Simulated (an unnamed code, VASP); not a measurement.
One calculation of SiS2, two programs

Contents of INCAR:

```
SYSTEM = SiS2
  PREC = Accurate
  ENCUT = 500
  EDIFF = 1E-6
  ISMEAR = -1
  SIGMA = 0.05
  LREAL = .False.
  LASPH = .True.
  NELM = 120
  ALGO = Normal
  ISIF = 2
  LWAVE = .False.
  LCHARG = .False.
  GGA = CA
  NBANDS = 25
  GGA_COMPAT = .False.
```

Contents of KPOINTS:

```
Automatic mesh
0
Gamma
  7 7 7
  0 0 0
```

File POSCAR:

```
SiS2
1.0
   -2.7820000000      4.7725000000      2.7760000000
    2.7820000000     -4.7725000000      2.7760000000
    2.7820000000      4.7725000000     -2.7760000000
S Si
4 2
Direct
    0.3818000000      0.7088000000      0.0906000000
    0.6182000000      0.2912000000      0.9094000000
    0.8818000000      0.7912000000      0.6730000000
    0.1182000000      0.2088000000      0.3270000000
    0.2500000000      0.2500000000      0.0000000000
    0.7500000000      0.7500000000      0.0000000000
```

The input input.yaml:

```yaml
crystal:
  lattice:
    - [-2.782, 4.7725, 2.776]
    - [2.782, -4.7725, 2.776]
    - [2.782, 4.7725, -2.776]
  atoms:
    - { symbol: S, position: [0.3818, 0.7088, 0.0906] }
    - { symbol: S, position: [0.6182, 0.2912, 0.9094] }
    - { symbol: S, position: [0.8818, 0.7912, 0.673] }
    - { symbol: S, position: [0.1182, 0.2088, 0.327] }
    - { symbol: Si, position: [0.25, 0.25, 0.0] }
    - { symbol: Si, position: [0.75, 0.75, 0.0] }
kpoints:
  mp_grid: { grid: [7, 7, 7] }
  band_path:
    path:
      - [0.0, 0.0, 0.0]
      - [0.3345837739, 0.3345837739, -0.3345837739]
      - [0.499633969, 0.1695335788, -0.499633969]
      - [0.5, 0.0, -0.5]
      - [0.25, 0.25, -0.75]
      - [0.0, 0.5, -0.5]
      - [-0.3345837739, 0.6654162261, -0.6654162261]
      - [-0.5, 0.5, -0.5]
    npoints: 6
scf:
  occupations: { method: fermi_dirac, width: 0.05 }
hamiltonian:
  xc: lda
  pseudopotentials: { kind: all_electron, lapw: { basis_error: 0.002 } }
output:
  forces: true
  stress: true
  eigenvalues: true
```

Alike in both runs: functional LDA; k mesh 7 × 7 × 7; occupations fermi-dirac, width 0.05 eV; no spin polarisation.

```csv
,VASP,unnamed code
version,VASP 6.6.1,unnamed code
potentials or method,"VASP PAW LDA potentials, release 64 (S, Si), cutoff 500 eV","all-electron LAPW, scalar-relativistic"
task,single point,band structure
```

|  | VASP | unnamed code | unnamed code less VASP |
| --- | --- | --- | --- |
| gap on the k mesh at the Fermi level (eV) | 2.59 | 2.58 | -0.016 |
| least direct gap on the mesh (eV) | 2.98 | 2.96 | -0.017 |
| pressure (GPa) | -1.1 | -0.9 | +0.19 |
| traceless stress, the component that is largest in VASP (GPa) | -0.56 | -0.52 | +0.043 |
| rms of the force components (eV/Å) | 0.011 | 0.009 | -0.0021 |

LDA's correlation is that of Perdew and Zunger in VASP and of Perdew and Wang (1992) in the unnamed code. Atom by atom the forces differ by 0.015 eV/Å (rms over components). The unnamed code ran all-electron here, and VASP with PAW potentials.

How long it took:

|  | VASP | unnamed code |
| --- | --- | --- |
| wall time | not given | 91 s |
| run on | 1 core | 4 threads |
| processor | virtual AMD Turin | Intel Xeon at 2.5 GHz (Skylake/Cascade Lake) |
| launch command | `mpirun -np 1 vasp_std > vasp.out` | `dft run input.yaml --threads 4 --pin off --max-ram 12288MiB --backend cpu --events-out ev --progress --plain --runs-dir out` |

Each run was timed once on a host shared with other jobs, which can slow it. A run may also have computed things that aren't shown. The unnamed code was a development build.
